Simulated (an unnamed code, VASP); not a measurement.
One calculation of Ba2Os, two programs

File INCAR:

```
SYSTEM = Ba2Os
PREC = Accurate ; ENCUT = 560
EDIFF = 1E-7 ; ISMEAR = -1
SIGMA = 0.1 ; LREAL = .FALSE.
LASPH = .TRUE. ; NELM = 120
ALGO = Normal ; ISIF = 3
LWAVE = .FALSE. ; LCHARG = .FALSE.
GGA = PS ; IVDW = 13
IBRION = 2 ; NSW = 60
EDIFFG = -0.01 ; GGA_COMPAT = .FALSE.
NELMIN = 4
```

The input KPOINTS:

```
Automatic mesh
0
G
  5 5 5
  0 0 0
```

Contents of POSCAR:

```
Ba2Os
1.0
    0.0000000000      4.1576432700      0.0000000000
    4.1576432700      0.0000000000      0.0000000000
    2.0788221400      2.0788221400     -7.3965566500
Os Ba
1 2
Direct
    0.0000000000      0.0000000000      0.0000000000
    0.3700000000      0.3700000000      0.2600000000
    0.6300000000      0.6300000000      0.7400000000
```

Input for the unnamed code:

```yaml
crystal:
  lattice:
    - [0.0, 4.15764327, 0.0]
    - [4.15764327, 0.0, 0.0]
    - [2.07882214, 2.07882214, -7.39655665]
  atoms:
    - { symbol: Os, position: [0.0, 0.0, 0.0] }
    - { symbol: Ba, position: [0.37, 0.37, 0.26] }
    - { symbol: Ba, position: [0.63, 0.63, 0.74] }
  symmetry: { tolerance: 0.0003 }
kpoints:
  mp_grid: { grid: [5, 5, 5], shift: [0, 0, 0] }
magnetization:
  spin_polarized: false
scf:
  occupations: { method: fermi_dirac }
  eigensolver: { kind: davidson }
hamiltonian:
  pseudopotentials: { kind: paw }
  xc: pbesol
  dispersion: d4
basis:
  ecutwfc: 420
  precision: f64
output:
  forces: true
  stress: true
  eigenvalues: true
relax:
  max_steps: 40
  cell: {}
```

Alike in both runs: task relaxation of cell and atoms; functional PBEsol; dispersion D4; k mesh 5 × 5 × 5; no spin polarisation.

|  | VASP | unnamed code |
| --- | --- | --- |
| version | VASP 6.6.1 | unnamed code |
| potentials or method | VASP PAW PBE potentials, release 64 (Os_sv_GW, Ba_sv) | PAW plane waves |
| plane-wave cutoff (eV) | 560 | 420 |
| occupations | fermi-dirac, width 0.1 eV | fermi-dirac |
| valence electrons in the cell | 36 | 36 |

VASP gave:

```
gap on the k mesh at the Fermi level, each at its own relaxed structure (eV)  : none
relaxed volume (Å³/atom)                                                      : 31.03
relaxed length of the cell vector where the two differ most in proportion (Å) : 3.680
```

Task: Which values does the unnamed code return?

Result: gap on the k mesh at the Fermi level, each at its own relaxed structure (eV): none; relaxed volume (Å³/atom): 29.63; relaxed length of the cell vector where the two differ most in proportion (Å): 3.615.

VASP's potentials were made for PBE, not for PBEsol. A gap of «none» marks a metal or a gap that the smearing closes. The unnamed code's warnings: dispersion switch in reach, structure snapped to symmetry.

Neither program's run includes spin-orbit coupling. Noted on VASP's run: the volume moved by over 15 %.

Time and hardware:

- unnamed code: 39 s of wall time on 1 thread of an Arm Neoverse V2, started by `dft run input.yaml --threads 1 --pin off --max-ram 2560MiB --backend cpu --events-out ev --progress --plain --runs-dir out`.

Each run was timed once on a host shared with other jobs, which can slow it. The unnamed code's time covers its whole relaxation, of 9 steps. The unnamed code was a development build.
